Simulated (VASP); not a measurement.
# BN (P6_3/mmc) in VASP: single point with PBE+D3(BJ)

Aim: the single point of BN with PBE+D3(BJ).

Everything below comes from runs of VASP 6.6.1. Logs are shortened: lines on timing, memory, paths and dates and some standing lists are left out, and cuts for length are marked.

**1. The cell of the first run**

It takes space group P6_3/mmc (No. 194, hexagonal). The conventional cell has a = 2.502 Å, b = 2.502 Å, c = 6.287 Å, α = 90.00°, β = 90.00°, γ = 120.00°. B (site symmetry -6m2) has 3 N at 1.44 Å within 1.9 Å. N (site symmetry -6m2) has 3 B at 1.44 Å within 1.9 Å.

**2. Single point, PBE+D3(BJ)**

Contents of INCAR:

```
ALGO     = Normal         # electronic algorithm
EDIFF    = 1E-6           # SCF threshold, eV
ENCUT    = 600            # plane-wave cutoff, eV
GGA      = PE             # functional
GGA_COMPAT= False        
ISIF     = 2              # what is computed and relaxed
ISMEAR   = 0              # smearing method
IVDW     = 12             # dispersion correction
LASPH    = True           # aspherical terms in the spheres
LCHARG   = False          # write CHGCAR
LREAL    = False          # projectors in reciprocal space
LWAVE    = False          # write WAVECAR
NBANDS   = 16             # bands
NELM     = 120            # most SCF steps
PREC     = Accurate       # precision mode
SIGMA    = 0.01           # smearing width, eV
```

Contents of KPOINTS:

```
k-points
0
Gamma
  12 12 4
```

Contents of POSCAR:

```
BN
1.0
    2.5018871507      0.0000000000      0.0000000000
   -1.2509435754      2.1666978299      0.0000000000
    0.0000000000      0.0000000000      6.2870239995
B N
2 2
Direct
    0.3333333333      0.6666666667      0.2500000000
    0.6666666667      0.3333333333      0.7500000000
    0.3333333333      0.6666666667      0.7500000000
    0.6666666667      0.3333333333      0.2500000000
```

Potentials or basis: VASP PAW PBE potentials, release 64 (B, N).

The run is started by

```
cat potpaw_PBE.64/B/POTCAR potpaw_PBE.64/N/POTCAR > POTCAR
mpirun -np 1 vasp_std > vasp.out
```

OUTCAR:

```text
EDIFF = 1E-6
   ENCUT = 600
   GGA = PE
   ISIF = 2
   ISMEAR = 0
   IVDW = 12
   LASPH = True
   LREAL = False
   NELM = 120
   PREC = Accurate
 IVDW          = 12

 ion  position               nearest neighbor table
   1  0.333  0.667  0.250-   4 1.44   4 1.44   4 1.44
   2  0.667  0.333  0.750-   3 1.44   3 1.44   3 1.44
   3  0.333  0.667  0.750-   2 1.44   2 1.44   2 1.44
   4  0.667  0.333  0.250-   1 1.44   1 1.44   1 1.44

  LATTYP: Found a hexagonal cell.
 ALAT       =     2.5018871507
 C/A-ratio  =     2.5129127018

  Lattice vectors:

 A1 = (   2.5018871507,   0.0000000000,   0.0000000000)
 A2 = (  -1.2509435754,   2.1666978299,   0.0000000000)
 A3 = (   0.0000000000,   0.0000000000,   6.2870239995)

Analysis of symmetry for initial positions (statically):
=====================================================================
 Subroutine PRICEL returns:
 Original cell was already a primitive cell.

 Routine SETGRP: Setting up the symmetry group for a
 hexagonal supercell.

 Subroutine GETGRP returns: Found 24 space group operations
 (whereof 12 operations were pure point group operations)
 out of a pool of 24 trial point group operations.

The static configuration has the point symmetry D_3d.
 The point group associated with its full space group is D_6h.

Analysis of symmetry for dynamics (positions and initial velocities):
=====================================================================
 Subroutine PRICEL returns:
 Original cell was already a primitive cell.

 Routine SETGRP: Setting up the symmetry group for a
 hexagonal supercell.

 Subroutine GETGRP returns: Found 24 space group operations
 (whereof 12 operations were pure point group operations)
 out of a pool of 24 trial point group operations.

The dynamic configuration has the point symmetry D_3d.
 The point group associated with its full space group is D_6h.

 Subroutine INISYM returns: Found 24 space group operations
 (whereof 12 operations are pure point group operations),
 and found     1 'primitive' translations

----------------------------------------------------------------------------------------

                                     Primitive cell

  volume of cell :      34.0809

  direct lattice vectors                    reciprocal lattice vectors
     2.501887151  0.000000000  0.000000000     0.399698284  0.230765912  0.000000000
    -1.250943575  2.166697830  0.000000000     0.000000000  0.461531823  0.000000000
     0.000000000  0.000000000  6.287023999     0.000000000  0.000000000  0.159057767

[... 92 lines left out ...]
   NFREE  =      0    steps in history (QN), initial steepest desc. (CG)
   ISIF   =      2    stress and relaxation
   ISYM   =      2    0-nonsym 1-usesym 2-fastsym
   POTIM  = 0.5000    time-step for ionic-motion
   TEBEG  =    0.0;   TEEND  =   0.0 temperature during run
   PSTRESS=    0.0 pullay stress
   NELECT =      16.0000    total number of electrons
   NUPDOWN=      -1.0000    fix difference up-down
   EMIN   =  10.00;   EMAX   =-10.00  energy-range for DOS
   EFERMI =   0.00;   METHOD = LEGACY
   ISMEAR =     0;   SIGMA  =   0.01  broadening in eV -4-tet -1-fermi 0-gaus
   EFERMI_NEDOS =   21; number of points for ismear=-14 and -15
   IALGO  =     38    algorithm
   IMIX   =      4    mixing-type and parameters
     AMIX     =   0.40;   BMIX     =  1.00
     AMIX_MAG =   1.60;   BMIX_MAG =  1.00
  volume/ion in A,a.u.               =       8.52        57.50
  Fermi-wavevector in a.u.,A,eV,Ry     =   1.272363  2.404418 22.026582  1.618908
  Thomas-Fermi vector in A             =   2.405246
   LORBIT       =      0    0 simple, 1 ext, 2 COOP (PROOUT), +10 PAW based schemes
   GGA     = PE    functional components
   LHFCALC =     F    Hartree Fock is set to
   AEXX    =    0.0000 exact exchange contribution
   IVDW    =    12    specifies the selected vdW correction
   LEPSILON=     F    determine dielectric tensor
   LRPA    =     F    only Hartree local field effects (RPA)
 non-spin polarized calculation
 Gauss-broadening in eV      SIGMA  =   0.01
  energy-cutoff  :      600.00
  volume of cell :       34.08
 maximum number of plane-waves:      1167
 NGX is ok and might be reduce to    20

 number of electron      16.0000000 magnetization

 Free energy of the ion-electron system (eV)
  ---------------------------------------------------
  ext. energy  EPLUGINS =         0.00000000
  ---------------------------------------------------
  free energy    TOTEN  =       -35.10884820 eV

  energy without entropy =      -35.10884820  energy(sigma->0) =      -35.10884820

 E-fermi :   2.9323     XC(G=0): -10.4372

 val. band max:        2.7922177874   @ k =   0.3333   0.2500   0.0000
 cond. band min:       6.9492700272   @ k =   0.5000   0.0000   0.0000
 fundamental gap:      4.1570522398
 Fermi energy:         2.9323423865

 k-point     1 :       0.0000    0.0000    0.0000
  band No.  band energies     occupation
      1     -15.1473      2.00000
      2     -14.7069      2.00000
      3      -3.7498      2.00000
      4      -1.0047      2.00000
      5       1.4053      2.00000
      6       1.4053      2.00000
[... 433 lines left out ...]
      3      -4.1733      2.00000
      4      -4.0764      2.00000
      5      -0.8515      2.00000
      6      -0.7799      2.00000
[... 8 lines left out ...]
     15      19.8792      0.00000
     16      21.3343      0.00000

 [... further k-points ...]

------------------------ aborting loop because EDIFF is reached ----------------------------------------

 Edisp (eV)   -0.60413

 E8    (eV) :    -0.1780

  FORCE on cell =-STRESS in cart. coord.  units (eV):
  Direction    XX          YY          ZZ          XY          YZ          ZX
  --------------------------------------------------------------------------------------
  -------------------------------------------------------------------------------------
  Total       0.42060     0.42060     0.36851    -0.00000    -0.00000     0.00000
  in kB      19.77288    19.77288    17.32404    -0.00000    -0.00000     0.00000
  external pressure =       18.96 kB  Pullay stress =        0.00 kB

 VOLUME and BASIS-vectors are now :
 -----------------------------------------------------------------------------
  energy-cutoff  :      600.00
  volume of cell :       34.08
      direct lattice vectors                 reciprocal lattice vectors
     2.501887151  0.000000000  0.000000000     0.399698284  0.230765912  0.000000000
    -1.250943575  2.166697830  0.000000000     0.000000000  0.461531823  0.000000000
     0.000000000  0.000000000  6.287023999     0.000000000  0.000000000  0.159057767

 POSITION                                       TOTAL-FORCE (eV/Angst)
 -----------------------------------------------------------------------------------
     -0.00000      1.44447      1.57176         0.000000      0.000000      0.000000
      1.25094      0.72223      4.71527        -0.000000     -0.000000      0.000000
     -0.00000      1.44447      4.71527        -0.000000      0.000000      0.000000
      1.25094      0.72223      1.57176         0.000000     -0.000000     -0.000000
 -----------------------------------------------------------------------------------
    total drift:                               -0.000000      0.000000      0.000000

  FREE ENERGIE OF THE ION-ELECTRON SYSTEM (eV)
  ---------------------------------------------------
  free  energy   TOTEN  =       -35.7129793123 eV

  energy  without entropy=      -35.7129793123  energy(sigma->0) =      -35.71297931
```

OSZICAR:

```text
N       E                     dE             d eps       ncg     rms          rms(c)
DAV:   1     0.605236657268E+02    0.60524E+02   -0.88915E+03  1824   0.105E+03
DAV:   2    -0.348134249042E+02   -0.95337E+02   -0.86477E+02  2512   0.252E+02
DAV:   3    -0.385841604800E+02   -0.37707E+01   -0.37498E+01  2408   0.496E+01
DAV:   4    -0.386072505088E+02   -0.23090E-01   -0.23086E-01  2216   0.405E+00
DAV:   5    -0.386074309450E+02   -0.18044E-03   -0.18043E-03  2312   0.352E-01    0.112E+01
DAV:   6    -0.354462382629E+02    0.31612E+01   -0.49925E+00  2328   0.184E+01    0.501E+00
DAV:   7    -0.351812568358E+02    0.26498E+00   -0.58809E-01  2424   0.575E+00    0.315E+00
DAV:   8    -0.351130773037E+02    0.68180E-01   -0.21648E-01  2376   0.321E+00    0.473E-01
DAV:   9    -0.351079709430E+02    0.51064E-02   -0.14839E-02  2144   0.108E+00    0.198E-01
DAV:  10    -0.351087647895E+02   -0.79385E-03   -0.13296E-03  2136   0.278E-01    0.358E-02
DAV:  11    -0.351088392149E+02   -0.74425E-04   -0.97884E-05  2256   0.838E-02    0.244E-02
DAV:  12    -0.351088480735E+02   -0.88586E-05   -0.25708E-05  2024   0.381E-02    0.279E-03
DAV:  13    -0.351088481970E+02   -0.12344E-06   -0.60791E-07  1968   0.622E-03
   1 F= -.35712979E+02 E0= -.35712979E+02  d E =-.626444E-89
```

Wall time 19 s (1 thread of Intel Xeon (Emerald Rapids), shared host); peak memory 0.18 GiB.

Results:

* Free energy: -35.7130 eV
* Pressure: 1.9 GPa
* Band gap on the k mesh: 4.16 eV (least direct gap 4.51 eV)
* Dispersion energy per atom: -0.151 eV
